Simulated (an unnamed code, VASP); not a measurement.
# Se: VASP beside the unnamed code

File INCAR:

```
PREC     = Accurate       # precision mode
ENCUT    = 600            # plane-wave cutoff, eV
EDIFF    = 1E-7           # SCF threshold, eV
ISMEAR   = 0              # smearing method
SIGMA    = 0.02           # smearing width, eV
LREAL    = False          # projectors in reciprocal space
LASPH    = True           # aspherical terms in the spheres
NELM     = 100            # most SCF steps
ALGO     = Normal         # electronic algorithm
ISIF     = 3              # what is computed and relaxed
LWAVE    = False          # write WAVECAR
LCHARG   = False          # write CHGCAR
GGA      = CA             # functional
IBRION   = 2              # ionic algorithm
NSW      = 100            # ionic steps
EDIFFG   = -0.002         # ionic threshold
```

The input KPOINTS:

```
Automatic mesh
0
Gamma
  12 12 8
```

The input POSCAR:

```
Se
1.0
    4.5048207000      0.0000000000      0.0000000000
   -2.2524103500      3.9012891700      0.0000000000
    0.0000000000      0.0000000000      4.9787963200
Se
3
Direct
    0.2178929800      0.0000000000      0.3333333300
    0.0000000000      0.2178929800      0.6666666700
    0.7821070200      0.7821070200      0.0000000000
```

Input for the unnamed code:

```yaml
crystal:
  lattice:
    - [4.5048207, 0.0, 0.0]
    - [-2.25241035, 3.90128917, 0.0]
    - [0.0, 0.0, 4.97879632]
  atoms:
    - { symbol: Se, position: [0.21789298, 0.0, 0.33333333] }
    - { symbol: Se, position: [0.0, 0.21789298, 0.66666667] }
    - { symbol: Se, position: [0.78210702, 0.78210702, 0.0] }
basis:
  ecutwfc: 420
kpoints:
  mp_grid: { grid: [12, 12, 8] }
hamiltonian:
  xc: lda
  pseudopotentials: { kind: paw, paw: { folder: soft_1 } }
scf:
  occupations: { method: gaussian, width: 0.02 }
output:
  forces: true
  stress: true
  eigenvalues: true
  write_density: true
  write_potential: true
  elf: true
  volumetric_format: npy
relax:
  adjacent_minimum: "off"
  f_tol: 0.002
  max_steps: 80
  cell: { stress_tol: 0.02 }
```

Alike in both runs: task relaxation of cell and atoms; functional LDA; k mesh 12 × 12 × 8; occupations gaussian, width 0.02 eV; no spin polarisation.

|  | VASP | unnamed code |
| --- | --- | --- |
| version | VASP 6.6.1 | unnamed code |
| potentials or method | VASP PAW LDA potentials, release 64 (Se) | scalar-relativistic, plane waves, PAW |
| plane-wave cutoff (eV) | 600 | 420 |
| valence electrons in the cell | 18 | 48 |

VASP gave:

```
gap on the k mesh at the Fermi level, each at its own relaxed structure (eV)  : 0.26
relaxed volume (Å³/atom)                                                      : 23.03
relaxed length of the cell vector where the two differ most in proportion (Å) : 5.129
```

Problem. Which values does the unnamed code return?

Solution. gap on the k mesh at the Fermi level, each at its own relaxed structure (eV): 0.29; relaxed volume (Å³/atom): 23.02; relaxed length of the cell vector where the two differ most in proportion (Å): 5.119.

The unnamed code warns that its potentials were made for another functional, while VASP's fit it. LDA's correlation is that of Perdew and Zunger in VASP and of Perdew and Wang (1992) in the unnamed code. VASP's potentials hold 18 valence electrons a cell and the unnamed code's 48, so a difference there can come from the potentials and not from the codes.

Noted on VASP's run: the volume moved by over 15 %.

How long it took:

|  | VASP | unnamed code |
| --- | --- | --- |
| wall time | not given | 207 s |
| run on | 1 core | 2 threads |
| processor | AMD EPYC 7R43 (Zen 3) | Intel Xeon at 2.6 GHz (Ice Lake) |
| launch command | `mpirun -np 1 vasp_std > vasp.out` | `dft run input.yaml --threads 2 --pin off --max-ram 6144MiB --backend cpu --events-out ev --progress --plain --runs-dir out` |

Each run was timed once on a shared host, so it is rough. The unnamed code's time covers its whole relaxation, of 8 steps. The unnamed code was a development build.
